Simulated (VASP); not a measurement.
Here is a VASP 6.6.1 calculation.

The input POSCAR:

```
Bi
1.0
    4.7320060000      0.0000000000      0.0000000000
    0.0000000000      4.6108100000      0.0000000000
   -0.0992390000      0.0000000000      6.5006720000
Bi
4
Direct
    0.8402530000      0.2500000000      0.2406020000
    0.7160080000      0.2500000000      0.7378940000
    0.2839920000      0.7500000000      0.2621060000
    0.1597470000      0.7500000000      0.7593980000
```

The input INCAR.step1:

```
  PREC = Accurate
  ENCUT = 550
  ISMEAR = 0
  SIGMA = 0.1
  LREAL = False
  LASPH = True
  NELM = 120
  NBANDS = 38
  GGA = PE
  ALGO = Normal
  EDIFF = 1E-5
  LWAVE = True
  LCHARG = False
  GGA_COMPAT = False
```

File INCAR.step2:

```
  PREC = Accurate
  ENCUT = 550
  EDIFF = 1E-6
  ISMEAR = 0
  SIGMA = 0.1
  LREAL = False
  LASPH = True
  NELM = 120
  ALGO = Normal
  ISIF = 2
  LWAVE = False
  LCHARG = False
  METAGGA = R2SCAN
  LMIXTAU = True
  NBANDS = 38
  ISTART = 1
  GGA_COMPAT = False
```

The input KPOINTS:

```
Automatic mesh
0
Gamma
  4 4 4
```

Potentials or basis: VASP PAW PBE potentials, release 64 (Bi_d).

Run with:

```sh
$ cat potpaw_PBE.64/Bi_d/POTCAR > POTCAR
$ cp INCAR.step1 INCAR
$ mpirun -np 1 vasp_std > vasp.out
$ cp INCAR.step2 INCAR
$ mpirun -np 1 vasp_std > vasp.out
```

What does it give for the band gap on the k mesh?

Zero (bands 30 and 31 overlap by 0.25 eV).

Estimate the pressure.

-0.7 GPa.

Stress tensor (GPa, compression positive):
```
-0.62  0.00 -0.13
 0.00 -0.70  0.00
-0.13  0.00 -0.75
```

Caveat: the PAW data sets were made with another functional, which shifts forces and pressure a little; spin-orbit coupling is left out, which moves the levels of the heavy elements.

The r2SCAN single point behind this (4 atoms in its input) needed 19 min of wall time on one MPI rank of virtual AMD Turin. The host was shared with other jobs.
